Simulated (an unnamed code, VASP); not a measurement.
**One calculation of BW, two programs**

```
CELL_PARAMETERS angstrom
3.70326 0.00000 0.00000
-1.85163 3.20712 0.00000
0.00000 0.00000 31.36000
ATOMIC_POSITIONS crystal
B 0.00000 0.00000 0.25301
B 0.00000 0.00000 0.32097
W 0.33333 0.66667 0.25033
W 0.33333 0.66667 0.32365
```

Alike in both runs: task single point; functional RPBE; dispersion D3(BJ); k mesh 12 × 12 × 1; occupations gaussian, width 0.1 eV; no spin polarisation.

```csv
,VASP,unnamed code
version,VASP 6.6.1,unnamed code
potentials or method,"VASP PAW PBE potentials, release 64 (B, W_sv)","scalar-relativistic, plane waves, PAW"
plane-wave cutoff (eV),420,420
valence electrons in the cell,34,34
```

VASP gave:

- gap on the k mesh at the Fermi level (eV): none
- rms of the force components (eV/Å): 0.266

Problem. Estimate the unnamed code's values.

Solution. gap on the k mesh at the Fermi level (eV): none; rms of the force components (eV/Å): 0.353.

VASP's potentials were made for PBE, not for RPBE. Atom by atom the forces differ by 0.093 eV/Å (rms over components). A gap of «none» marks a metal or a gap that the smearing closes. The unnamed code's warnings: dispersion switch in reach.

Spin-orbit coupling is off throughout.

How long it took:

- unnamed code: 34 s of wall time on 1 thread of an Intel Xeon at 2.5 GHz (Skylake/Cascade Lake), started by `dft run input.yaml --threads 1 --pin off --max-ram 2560MiB --backend cpu --events-out ev --progress --plain --runs-dir out`.

Each time is that of a single run on a shared host, so it is rough. A run may also have computed things that aren't shown. The unnamed code was a development build.
